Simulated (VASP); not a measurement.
# InP3 (R32) in VASP: notebook

InP3 is run at these levels: LDA; tasks: single point.

Program: VASP 6.6.1. These are calculated values, not measurements. Logs are shortened: lines on timing, memory, paths and dates and some standing lists are left out, and cuts for length are marked.

**1. The cell of the first run**

The structure is trigonal, space group R32 (No. 155). The conventional cell has a = 7.381 Å, b = 7.381 Å, c = 9.714 Å, α = 90.00°, β = 90.00°, γ = 120.00°. In (site symmetry 3) has 6 P at 2.61 to 2.85 Å within 3.4 Å. Within 2.9 Å of P (site symmetry 1) lie 2 P at 2.17 to 2.24 Å and 2 In at 2.61 to 2.85 Å.

**2. Single point, LDA (atoms displaced along a vibrational mode)**

Input file INCAR:

```
SYSTEM = InP3
ALGO = Normal ; EDIFF = 1E-6
ENCUT = 500 ; GGA = CA
GGA_COMPAT = .FALSE. ; ISIF = 2
ISMEAR = 0 ; LASPH = .TRUE.
LCHARG = .FALSE. ; LREAL = .FALSE.
LWAVE = .FALSE. ; NBANDS = 38
NELM = 120 ; PREC = Accurate
SIGMA = 0.15
```

Input file KPOINTS:

```
k-points
0
G
  9 9 9
  0 0 0
```

Input file POSCAR:

```
InP3
1.0
    3.6903573630      2.1306288169      3.2380850011
   -3.6903573630      2.1306288169      3.2380850011
    0.0000000000     -4.2612576339      3.2380850011
In P
2 6
Direct
    0.2746269996      0.2746269996      0.2746269996
    0.7253730004      0.7253730004      0.7253730004
    0.7906473547      0.2415343362      0.7971507899
    0.7971507899      0.7906473547      0.2415343362
    0.2415343362      0.7971507899      0.7906473547
    0.2028492101      0.7584656638      0.2093526453
    0.7584656638      0.2093526453      0.2028492101
    0.2093526453      0.2028492101      0.7584656638
```

Potentials or basis: VASP PAW LDA potentials, release 64 (In_d, P).

Launch:

```bash
cat potpaw_LDA.64/In_d/POTCAR potpaw_LDA.64/P/POTCAR > POTCAR
mpirun -np 1 vasp_std > vasp.out
```

OUTCAR:

```text
SYSTEM = InP3
   EDIFF = 1E-6
   ENCUT = 500
   GGA = CA
   ISIF = 2
   ISMEAR = 0
   LASPH = .TRUE.
   LREAL = .FALSE.
   NELM = 120
   PREC = Accurate

 ion  position               nearest neighbor table
   1  0.275  0.275  0.275-   7 2.61   6 2.61   8 2.61   6 2.85   7 2.85   8 2.85
   2  0.725  0.725  0.725-   3 2.61   5 2.61   4 2.61   5 2.85   3 2.85   4 2.85
   3  0.791  0.242  0.797-   7 2.17   8 2.24   2 2.61   2 2.85
   4  0.797  0.791  0.242-   6 2.17   7 2.24   2 2.61   2 2.85
   5  0.242  0.797  0.791-   8 2.17   6 2.24   2 2.61   2 2.85
   6  0.203  0.758  0.209-   4 2.17   5 2.24   1 2.61   1 2.85
   7  0.758  0.209  0.203-   3 2.17   4 2.24   1 2.61   1 2.85
   8  0.209  0.203  0.758-   5 2.17   3 2.24   1 2.61   1 2.85

  LATTYP: Found a trigonal (rhomboedric) cell.
 ALAT       =     5.3519632936
 COS(alpha) =     0.0490874236

  Lattice vectors:

 A1 = (   3.6903573630,   2.1306288169,   3.2380850011)
 A2 = (  -3.6903573630,   2.1306288169,   3.2380850011)
 A3 = (   0.0000000000,  -4.2612576339,   3.2380850011)

Analysis of symmetry for initial positions (statically):
=====================================================================
 Subroutine PRICEL returns:
 Original cell was already a primitive cell.

 Routine SETGRP: Setting up the symmetry group for a
 trigonal (rhombohedral) supercell.

 Subroutine GETGRP returns: Found  6 space group operations
 (whereof  6 operations were pure point group operations)
 out of a pool of 12 trial point group operations.

The static configuration has the point symmetry D_3 .

Analysis of symmetry for dynamics (positions and initial velocities):
=====================================================================
 Subroutine PRICEL returns:
 Original cell was already a primitive cell.

 Routine SETGRP: Setting up the symmetry group for a
 trigonal (rhombohedral) supercell.

 Subroutine GETGRP returns: Found  6 space group operations
 (whereof  6 operations were pure point group operations)
 out of a pool of 12 trial point group operations.

The dynamic configuration has the point symmetry D_3 .

 Subroutine INISYM returns: Found  6 space group operations
 (whereof  6 operations are pure point group operations),
 and found     1 'primitive' translations

----------------------------------------------------------------------------------------

                                     Primitive cell

  volume of cell :     152.7621
[... 106 lines left out ...]
   NFREE  =      0    steps in history (QN), initial steepest desc. (CG)
   ISIF   =      2    stress and relaxation
   ISYM   =      2    0-nonsym 1-usesym 2-fastsym
   POTIM  = 0.5000    time-step for ionic-motion
   TEBEG  =    0.0;   TEEND  =   0.0 temperature during run
   PSTRESS=    0.0 pullay stress
   NELECT =      56.0000    total number of electrons
   NUPDOWN=      -1.0000    fix difference up-down
   EMIN   =  10.00;   EMAX   =-10.00  energy-range for DOS
   EFERMI =   0.00;   METHOD = LEGACY
   ISMEAR =     0;   SIGMA  =   0.15  broadening in eV -4-tet -1-fermi 0-gaus
   EFERMI_NEDOS =   21; number of points for ismear=-14 and -15
   IALGO  =     38    algorithm
   IMIX   =      4    mixing-type and parameters
     AMIX     =   0.40;   BMIX     =  1.00
     AMIX_MAG =   1.60;   BMIX_MAG =  1.00
  volume/ion in A,a.u.               =      19.10       128.86
  Fermi-wavevector in a.u.,A,eV,Ry     =   1.171653  2.214103 18.677674  1.372770
  Thomas-Fermi vector in A             =   2.308093
   LORBIT       =      0    0 simple, 1 ext, 2 COOP (PROOUT), +10 PAW based schemes
   GGA     = CA    functional components
   LHFCALC =     F    Hartree Fock is set to
   AEXX    =    0.0000 exact exchange contribution
   IVDW    =     0    specifies the selected vdW correction
   LEPSILON=     F    determine dielectric tensor
   LRPA    =     F    only Hartree local field effects (RPA)
 non-spin polarized calculation
 Gauss-broadening in eV      SIGMA  =   0.15
  energy-cutoff  :      500.00
  volume of cell :      152.76
 maximum number of plane-waves:      3903
   NGX = 19   NGY = 19   NGZ = 19

 number of electron      56.0000034 magnetization

 Free energy of the ion-electron system (eV)
  ---------------------------------------------------
  ext. energy  EPLUGINS =         0.00000000
  ---------------------------------------------------
  free energy    TOTEN  =       -43.43034141 eV

  energy without entropy =      -43.41595959  energy(sigma->0) =      -43.42315050

 E-fermi :   7.1312     XC(G=0): -10.5845

 val. band max:        7.1297977149   @ k =   0.4444   0.4444   0.4444
 cond. band min:       7.1329185422   @ k =   0.4444   0.4444   0.1111
 fundamental gap:      0.0031208273
 Fermi energy:         7.1312296332

 k-point     1 :       0.0000    0.0000    0.0000
  band No.  band energies     occupation
      1      -7.4452      2.00000
      2      -7.4452      2.00000
      3      -7.2949      2.00000
      4      -7.2894      2.00000
      5      -7.2894      2.00000
      6      -7.1930      2.00000
[... 973 lines left out ...]
     37      12.2083      0.00000
     38      12.4587      0.00000

 [... further k-points ...]

------------------------ aborting loop because EDIFF is reached ----------------------------------------

  FORCE on cell =-STRESS in cart. coord.  units (eV):
  Direction    XX          YY          ZZ          XY          YZ          ZX
  --------------------------------------------------------------------------------------
  -------------------------------------------------------------------------------------
  Total        0.0115946      0.0115946      0.0293341      0.0000000     -0.0000000      0.0000000
  in kB        0.1216050      0.1216050      0.3076575      0.0000000     -0.0000000      0.0000000
  external PRESSURE =       0.1836225 kB  Pullay stress =       0.0000000 kB

 VOLUME and BASIS-vectors are now :
 -----------------------------------------------------------------------------
  energy-cutoff  :      500.00
  volume of cell :      152.76
      direct lattice vectors                 reciprocal lattice vectors
     3.690357363  2.130628817  3.238085001     0.135488233  0.078224168  0.102941502
    -3.690357363  2.130628817  3.238085001    -0.135488233  0.078224168  0.102941502
     0.000000000 -4.261257634  3.238085001     0.000000000 -0.156448336  0.102941502

 POSITION                                       TOTAL-FORCE (eV/Angst)
 -----------------------------------------------------------------------------------
      0.00000     -0.00000      2.66780         0.000000     -0.000000      0.001456
      0.00000     -0.00000      7.04646         0.000000      0.000000     -0.001456
      2.02642     -1.19767      5.92353         0.206552      0.355642     -0.001098
      0.02400      2.35377      5.92353        -0.411271      0.001058     -0.001098
     -2.05042     -1.15610      5.92353         0.204719     -0.356700     -0.001098
     -2.05042      1.15610      3.79072         0.204719      0.356700      0.001098
      2.02642      1.19767      3.79072         0.206552     -0.355642      0.001098
      0.02400     -2.35377      3.79072        -0.411271     -0.001058      0.001098
 -----------------------------------------------------------------------------------
    total drift:                               -0.000000      0.000000     -0.000000

  FREE ENERGIE OF THE ION-ELECTRON SYSTEM (eV)
  ---------------------------------------------------
  free  energy   TOTEN  =       -43.4303414057 eV

  energy  without entropy=      -43.4159595938  energy(sigma->0) =      -43.42315050
```

stdout:

```text
POSCAR found type information on POSCAR InP
 POSCAR found :  2 types and       8 ions
 scaLAPACK will be used
 LDA part: xc-table for (Slater(with rela. corr.)+CA(PZ))
 , standard interpolation
 POSCAR, INCAR and KPOINTS ok, starting setup
 FFT: planning ... GRIDC
 FFT: planning ... GRID_SOFT
 FFT: planning ... GRID
 WAVECAR not read
 entering main loop
```

It took 12 min on 1 thread of Oxide Virtual Turin-like, shared host; peak memory 0.4 GiB.

What came out:

| Quantity | Value |
| --- | --- |
| Free energy | -43.4303 eV |
| Pressure | 0.0 GPa |
| Largest force | 0.411 eV/Å |
| Band gap on the k mesh | zero (bands 28 and 29 overlap by 0.87 eV) |

Forces on the atoms (eV/Å):
```
In   0.000  0.000  0.001
In   0.000  0.000 -0.001
P    0.207  0.356 -0.001
P   -0.411  0.001 -0.001
P    0.205 -0.357 -0.001
P    0.205  0.357  0.001
P    0.207 -0.356  0.001
P   -0.411 -0.001  0.001
```

Caveat: the cell differs from its parent crystal (atoms displaced along a vibrational mode); spin-orbit coupling is left out, which moves the levels of the heavy elements.

**3. Single point, LDA (atoms displaced along a vibrational mode)**

Input file INCAR:

```
PREC = Accurate
ENCUT = 500
EDIFF = 1E-6
ISMEAR = 0
SIGMA = 0.15
LREAL = False
LASPH = True
NELM = 120
ALGO = Normal
ISIF = 2
LWAVE = False
LCHARG = True
LELF = True
LVHAR = True
NBANDS = 38
GGA_COMPAT = False
```

Input file KPOINTS:

```
regular mesh
0
Gamma
  9 9 9
```

Input file POSCAR:

```
InP3
1.0
    3.6903573630      2.1306288169      3.2380850011
   -3.6903573630      2.1306288169      3.2380850011
    0.0000000000     -4.2612576339      3.2380850011
In P
2 6
Direct
    0.2746269996      0.2746269996      0.2746269996
    0.7253730004      0.7253730004      0.7253730004
    0.7873956371      0.2415343362      0.8004025075
    0.8004025075      0.7873956371      0.2415343362
    0.2415343362      0.8004025075      0.7873956371
    0.1995974925      0.7584656638      0.2126043629
    0.7584656638      0.2126043629      0.1995974925
    0.2126043629      0.1995974925      0.7584656638
```

Potentials or basis: VASP PAW LDA potentials, release 64 (In_d, P).

Launch:

```bash
cat potpaw_LDA.64/In_d/POTCAR potpaw_LDA.64/P/POTCAR > POTCAR
mpirun -np 1 vasp_std > vasp.out
```

Wall time 11 min (1 thread of Oxide Virtual Turin-like, shared host); peak memory 0.4 GiB.

The run converged. Its results:

- Free energy: -43.3413 eV
- Pressure: 0.3 GPa
- Largest force: 0.836 eV/Å
- Band gap on the k mesh: zero (bands 28 and 29 overlap by 0.94 eV)

Forces on the atoms (eV/Å):
```
In   0.000  0.000 -0.002
In   0.000  0.000  0.002
P    0.354  0.751 -0.099
P   -0.827 -0.069 -0.099
P    0.473 -0.682 -0.099
P    0.473  0.682  0.099
P    0.354 -0.751  0.099
P   -0.827  0.069  0.099
```

Levels at points of the mesh, in eV from the Fermi level:
| k point | band 24 | band 25 | band 26 | band 27 | band 28 | band 29 | band 30 | band 31 | band 32 | band 33 |
| --- | --- | --- | --- | --- | --- | --- | --- | --- | --- | --- |
| (0.00, 0.00, 0.00) | -2.40 | -2.40 | -2.13 | -0.76 | -0.76 | -0.25 | -0.16 | 1.90 | 2.20 | 2.20 |

Caveat: the cell differs from its parent crystal (atoms displaced along a vibrational mode); spin-orbit coupling is left out, which moves the levels of the heavy elements.

**4. Single point, LDA**

Input file INCAR:

```
ALGO = Normal
EDIFF = 1E-6
ENCUT = 500
GGA = CA
GGA_COMPAT = False
ISIF = 2
ISMEAR = -5
LASPH = True
LCHARG = False
LREAL = False
LWAVE = False
NBANDS = 38
NELM = 120
PREC = Accurate
SIGMA = 0.15
```

Input file KPOINTS:

```
k-points
0
Gamma
  9 9 9
```

Input file POSCAR:

```
InP3
1.0
    3.6903573630      2.1306288169      3.2380850011
   -3.6903573630      2.1306288169      3.2380850011
    0.0000000000     -4.2612576339      3.2380850011
In P
2 6
Direct
    0.2746269996      0.2746269996      0.2746269996
    0.7253730004      0.7253730004      0.7253730004
    0.7922732135      0.2415343362      0.7955249311
    0.7955249311      0.7922732135      0.2415343362
    0.2415343362      0.7955249311      0.7922732135
    0.2044750689      0.7584656638      0.2077267865
    0.7584656638      0.2077267865      0.2044750689
    0.2077267865      0.2044750689      0.7584656638
```

Launch:

```bash
cat potpaw_LDA.64/In_d/POTCAR potpaw_LDA.64/P/POTCAR > POTCAR
mpirun -np 1 vasp_std > vasp.out
```

It took 13 min on 1 thread of Oxide Virtual Turin-like, shared host; peak memory 0.41 GiB.

The run converged. Its results:

- Free energy: -43.4478 eV
- Pressure: -0.1 GPa
- Largest force: 0.209 eV/Å
- Band gap on the k mesh: zero (bands 28 and 29 overlap by 0.84 eV)

Forces in eV/Å, atoms in the order of the input:
```
In   0.000  0.000  0.022
In   0.000  0.000 -0.022
P    0.110  0.174  0.036
P   -0.206  0.008  0.036
P    0.096 -0.182  0.036
P    0.096  0.182 -0.036
P    0.110 -0.174 -0.036
P   -0.206 -0.008 -0.036
```

Levels at points of the mesh, in eV from the Fermi level:
```csv
k point,band 25,band 26,band 27,band 28,band 29,band 30,band 31,band 32
"(0.00, 0.00, 0.00)",-2.32,-2.10,-0.71,-0.71,-0.18,-0.10,1.96,2.30
```

Caveat: spin-orbit coupling is left out, which moves the levels of the heavy elements; tetrahedron occupations give inexact forces and stress in metals.

**5. Overview**

```tsv
cell	smearing	gap on the mesh (eV)	pressure (GPa)	largest force (eV/Å)
as given, atomic positions A	gaussian 0.15 eV	none	0.0	0.41
as given, atomic positions B	gaussian 0.15 eV	none	0.3	0.84
as given, atomic positions C	tetrahedron	none	-0.1	0.21
```

Alike in all rows: task single point; level LDA; potentials or basis VASP PAW LDA potentials, release 64 (In_d, P); no spin polarisation; k mesh 9 × 9 × 9; cutoff (eV) 500.

Caveats: spin-orbit coupling is left out, which moves the levels of the heavy elements; tetrahedron occupations give inexact forces and stress in metals (at least some runs).

Absolute energies hang on the potentials; compare differences alone.
